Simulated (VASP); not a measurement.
Al31N32 (a cell with a defect): single point with HSE06

The system is Al31N32 (a cell with a defect).

```
CELL_PARAMETERS angstrom
8.75544 0.00000 0.00000
0.00000 8.75544 0.00000
0.00000 0.00000 8.75544
ATOMIC_POSITIONS crystal
Al 0.00014 0.99950 0.00003
Al 0.00041 0.99980 0.49997
Al 0.00038 0.49946 0.00024
Al 0.00001 0.49919 0.49970
Al 0.50004 0.99978 0.00028
Al 0.49981 0.99941 0.49971
Al 0.49977 0.49917 0.99993
Al 0.24978 0.24917 0.99941
Al 0.24954 0.24896 0.49801
Al 0.24932 0.74946 0.00068
Al 0.24931 0.74939 0.50198
Al 0.75004 0.24871 0.00072
Al 0.75003 0.24868 0.50198
Al 0.75034 0.74974 0.99977
Al 0.75338 0.75280 0.49592
Al 0.24980 0.99893 0.24970
Al 0.24932 0.00015 0.74999
Al 0.24944 0.49742 0.24942
Al 0.24937 0.50145 0.74983
Al 0.75005 0.00018 0.24924
Al 0.75035 0.99927 0.75029
Al 0.75004 0.50149 0.24920
Al 0.75329 0.49532 0.75327
Al 0.99955 0.24916 0.24967
Al 0.00079 0.24870 0.74999
Al 0.00078 0.74950 0.24922
Al 0.99984 0.74975 0.75027
Al 0.49796 0.24890 0.24942
Al 0.50205 0.24874 0.74985
Al 0.50209 0.74938 0.24924
Al 0.49601 0.75271 0.75324
N 0.12506 0.12442 0.12493
N 0.12431 0.12368 0.62487
N 0.12424 0.62437 0.12414
N 0.12385 0.62506 0.62557
N 0.62496 0.12363 0.12416
N 0.62567 0.12325 0.62556
N 0.62569 0.62506 0.12378
N 0.64515 0.64451 0.64503
N 0.37456 0.37395 0.12402
N 0.36237 0.36176 0.63766
N 0.37489 0.87516 0.12412
N 0.37443 0.87520 0.62554
N 0.87581 0.37430 0.12410
N 0.87581 0.37380 0.62554
N 0.87534 0.87473 0.12494
N 0.87635 0.87577 0.62560
N 0.37456 0.12348 0.37447
N 0.37490 0.12364 0.87564
N 0.36214 0.63731 0.36207
N 0.37445 0.62504 0.87575
N 0.87579 0.12358 0.37479
N 0.87536 0.12446 0.87526
N 0.87583 0.62505 0.37434
N 0.87630 0.62507 0.87621
N 0.12406 0.37395 0.37449
N 0.12427 0.37433 0.87563
N 0.12424 0.87516 0.37480
N 0.12504 0.87474 0.87525
N 0.63804 0.36144 0.36195
N 0.62562 0.37381 0.87577
N 0.62563 0.87521 0.37435
N 0.62567 0.87574 0.87623
```

```json
{
  "Program": "VASP 6.6.1",
  "Task": "single point",
  "Functional": "HSE06",
  "Potentials or basis": "VASP PAW PBE potentials, release 64 (Al, N)",
  "Cutoff": "520 eV",
  "k mesh": "1 × 1 × 1, shifted",
  "Occupations": "fermi-dirac, width 0.05 eV",
  "Spin": "collinear spin",
  "Fixed moment": "1 μB",
  "Dipole correction": "no",
  "Grid for exact exchange (PRECFOCK)": "Fast",
  "Further INCAR settings": "LREAL = Auto; ALGO = Normal; EDIFF = 1e-06; NBANDS = 168; ISYM = -1",
  "Share of exact exchange": "0.25",
  "Screening parameter": "0.2079 1/Å"
}
```

```
Pressure                                              : -0.7 GPa
Largest force                                         : 0.281 eV/Å
Net moment                                            : 1.00 μB per cell
Site moments                                          : Al -0.00, +0.00, -0.01, +0.01 (each value once); N +0.00, +0.01, -0.00, -0.57, +0.41, +0.03, -0.03, +0.42 (each value once) μB
Valence electrons inside the program's atomic spheres : Al 0.88, 0.89 (each value once); N 3.87, 3.74, 3.77, 3.86 (each value once)
```

Forces in eV/Å, atoms in the order of the input:
```
Al  -0.001  0.007  0.003
Al   0.001  0.001 -0.012
Al   0.004 -0.012  0.000
Al   0.017 -0.006 -0.005
Al  -0.012  0.003 -0.003
Al  -0.012  0.020 -0.006
Al  -0.005 -0.005  0.021
Al  -0.026 -0.022 -0.021
Al  -0.079 -0.082 -0.057
Al  -0.024  0.042  0.029
Al  -0.124  0.105  0.039
Al   0.049 -0.025  0.025
Al   0.107 -0.126  0.038
Al   0.042  0.045 -0.003
Al   0.185  0.179 -0.097
Al  -0.028 -0.022 -0.027
Al  -0.019  0.031  0.040
Al  -0.081 -0.057 -0.086
Al  -0.117  0.039  0.107
Al   0.045  0.025 -0.024
Al   0.041  0.002  0.038
Al   0.108  0.038 -0.125
Al   0.191 -0.092  0.182
Al  -0.021 -0.025 -0.026
Al   0.032 -0.020  0.041
Al   0.030  0.039 -0.024
Al   0.002  0.042  0.039
Al  -0.049 -0.090 -0.089
Al   0.036 -0.117  0.103
Al   0.034  0.105 -0.124
Al  -0.099  0.187  0.185
N    0.010  0.011  0.011
N    0.023  0.025 -0.024
N    0.028 -0.025  0.031
N    0.059 -0.026 -0.029
N   -0.029  0.030  0.031
N   -0.027  0.059 -0.027
N   -0.033 -0.031  0.060
N   -0.041 -0.040 -0.042
N    0.028  0.034  0.040
N    0.009  0.006 -0.055
N    0.036 -0.045  0.044
N    0.052 -0.085 -0.027
N   -0.050  0.030  0.045
N   -0.084  0.051 -0.027
N   -0.022 -0.019  0.012
N   -0.061 -0.061 -0.051
N    0.032  0.042  0.035
N    0.033  0.038 -0.042
N    0.015 -0.058  0.012
N    0.048 -0.030 -0.088
N   -0.046  0.046  0.033
N   -0.024  0.008 -0.018
N   -0.085 -0.027  0.052
N   -0.060 -0.054 -0.058
N    0.042  0.031  0.030
N    0.037  0.028 -0.043
N    0.040 -0.043  0.033
N    0.011 -0.024 -0.022
N   -0.060  0.019  0.019
N   -0.030  0.048 -0.086
N   -0.026 -0.084  0.049
N   -0.051 -0.062 -0.058
```

Stress tensor (GPa, compression positive):
```
-0.74 -0.08 -0.08
-0.08 -0.74 -0.08
-0.08 -0.08 -0.74
```

Run time: 15 min on 4 MPI ranks on Intel(R) Xeon(R) 6975P-C (Granite Rapids), on a shared host, peak memory 0.64 GiB a rank.

Caveat: the PAW data sets were made with another functional, which shifts forces and pressure a little; the total moment is fixed, so each spin has its own Fermi level and the state may be an excited one.
